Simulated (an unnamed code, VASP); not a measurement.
BN: VASP beside the unnamed code

INCAR

```
PREC = Accurate
ENCUT = 600
EDIFF = 1E-6
ISMEAR = 0
SIGMA = 0.05
LREAL = False
LASPH = True
NELM = 120
ALGO = Normal
ISIF = 2
LWAVE = False
LCHARG = False
GGA = PS
NBANDS = 36
GGA_COMPAT = False
```

KPOINTS

```
Automatic mesh
0
Gamma
  10 10 2
```

POSCAR

```
BN
1.0
   -2.5410113134      0.0000000000      0.0000000000
   -1.2705056567     -2.2005803487      0.0000000000
   -2.2232578487     -1.2835985174     12.6098865131
B N
6 6
Direct
    0.5330651078      0.5330651078      0.2290443320
    0.3386317745      0.3386317745      0.5623776653
    0.1441984411      0.1441984411      0.8957109987
    0.2969484411      0.2969484411      0.0623776653
    0.1025151078      0.1025151078      0.3957109987
   -0.0919182255     -0.0919182255      0.7290443320
    0.6058737789      0.6058737789      0.1042223347
    0.4114404455      0.4114404455      0.4375556680
    0.2170071122      0.2170071122      0.7708890013
   -0.2135428878     -0.2135428878      0.9375556680
    0.1753237789      0.1753237789      0.2708890013
   -0.0191095545     -0.0191095545      0.6042223347
```

Input for the unnamed code:

```yaml
crystal:
  lattice:
    - [-2.5410113134, 0.0, 0.0]
    - [-1.2705056567, -2.2005803487, 0.0]
    - [-2.2232578487, -1.2835985174, 12.6098865131]
  atoms:
    - { symbol: B, position: [0.5330651078, 0.5330651078, 0.229044332] }
    - { symbol: B, position: [0.3386317745, 0.3386317745, 0.5623776653] }
    - { symbol: B, position: [0.1441984411, 0.1441984411, 0.8957109987] }
    - { symbol: B, position: [0.2969484411, 0.2969484411, 0.0623776653] }
    - { symbol: B, position: [0.1025151078, 0.1025151078, 0.3957109987] }
    - { symbol: B, position: [-0.0919182255, -0.0919182255, 0.729044332] }
    - { symbol: "N", position: [0.6058737789, 0.6058737789, 0.1042223347] }
    - { symbol: "N", position: [0.4114404455, 0.4114404455, 0.437555668] }
    - { symbol: "N", position: [0.2170071122, 0.2170071122, 0.7708890013] }
    - { symbol: "N", position: [-0.2135428878, -0.2135428878, 0.937555668] }
    - { symbol: "N", position: [0.1753237789, 0.1753237789, 0.2708890013] }
    - { symbol: "N", position: [-0.0191095545, -0.0191095545, 0.6042223347] }
basis:
  ecutwfc: 420
kpoints:
  mp_grid: { grid: [10, 10, 2] }
hamiltonian:
  xc: pbesol
scf:
  occupations: { method: gaussian, width: 0.05 }
output:
  forces: true
  stress: true
  eigenvalues: true
```

Alike in both runs: task single point; functional PBEsol; k mesh 10 × 10 × 2; occupations gaussian, width 0.05 eV; no spin polarisation.

|  | VASP | unnamed code |
| --- | --- | --- |
| version | VASP 6.6.1 | unnamed code |
| potentials or method | VASP PAW PBE potentials, release 64 (B, N) | scalar-relativistic, plane waves, PAW |
| plane-wave cutoff (eV) | 600 | 420 |
| valence electrons in the cell | 48 | 48 |

The unnamed code gave:

```
gap on the k mesh at the Fermi level (eV)                     : 2.32
least direct gap on the mesh (eV)                             : 3.06
pressure (GPa)                                                : 2.9
traceless stress, the component that is largest in VASP (GPa) : 17.03
rms of the force components (eV/Å)                            : 0.812
```

Question: What did VASP give for the same quantities?

Answer: gap on the k mesh at the Fermi level (eV): 2.32; least direct gap on the mesh (eV): 3.06; pressure (GPa): 3.3; traceless stress, the component that is largest in VASP (GPa): 16.92; rms of the force components (eV/Å): 0.809.

VASP's potentials were made for PBE, not for PBEsol. Atom by atom the forces differ by 0.005 eV/Å (rms over components).

Time and hardware:

- unnamed code: 3.2 s of wall time on 2 threads of an Intel Xeon 6975P-C (Granite Rapids), started by `dft run input.yaml --threads 2 --pin off --max-ram 5120MiB --backend cpu --events-out ev --progress --plain --runs-dir out`.

Each run was timed once on a shared host, so it is rough. A time includes anything else that the run computed. The unnamed code was a development build.
